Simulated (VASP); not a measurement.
Input of a VASP 6.6.1 run:

INCAR

```
PREC = Accurate ; ENCUT = 600
EDIFF = 1E-6 ; ISMEAR = 0
SIGMA = 0.01 ; LREAL = F
LASPH = T ; NELM = 120
ALGO = Normal ; ISIF = 2
LWAVE = F ; LCHARG = F
GGA = CA ; NBANDS = 16
GGA_COMPAT = F
```

KPOINTS

```
Automatic mesh
0
Gamma
  8 8 4
```

The input POSCAR:

```
SiC
1.0
    3.0410799538      0.0000000000      0.0000000000
   -1.5205399769      2.6336524949      0.0000000000
    0.0000000000      0.0000000000      4.9908338809
Si C
2 2
Direct
    0.3333333333      0.6666666667      0.0045956371
    0.6666666667      0.3333333333      0.5045956371
    0.3333333333      0.6666666667      0.3804043629
    0.6666666667      0.3333333333      0.8804043629
```

Potentials or basis: VASP PAW LDA potentials, release 64 (Si, C).

Command:

```bash
$ cat potpaw_LDA.64/Si/POTCAR potpaw_LDA.64/C/POTCAR > POTCAR
$ mpirun -np 1 vasp_std > vasp.out
```

Question: Predict the band gap on the k mesh.

Answer: 2.36 eV (least direct gap 3.94 eV).

Question: Predict the pressure.

Answer: 3.8 GPa.

Stress tensor (GPa, compression positive):
```
3.84 0.00 0.00
0.00 3.84 0.00
0.00 0.00 3.75
```

Caveat: the cell stands under pressure. As with any semilocal functional, this LDA gap is likely too small.

Time and hardware: the LDA single point behind this (4 atoms in its input) took 12 s of wall time on one MPI rank of Intel Xeon 8481C. The host was shared, so the time is rough.
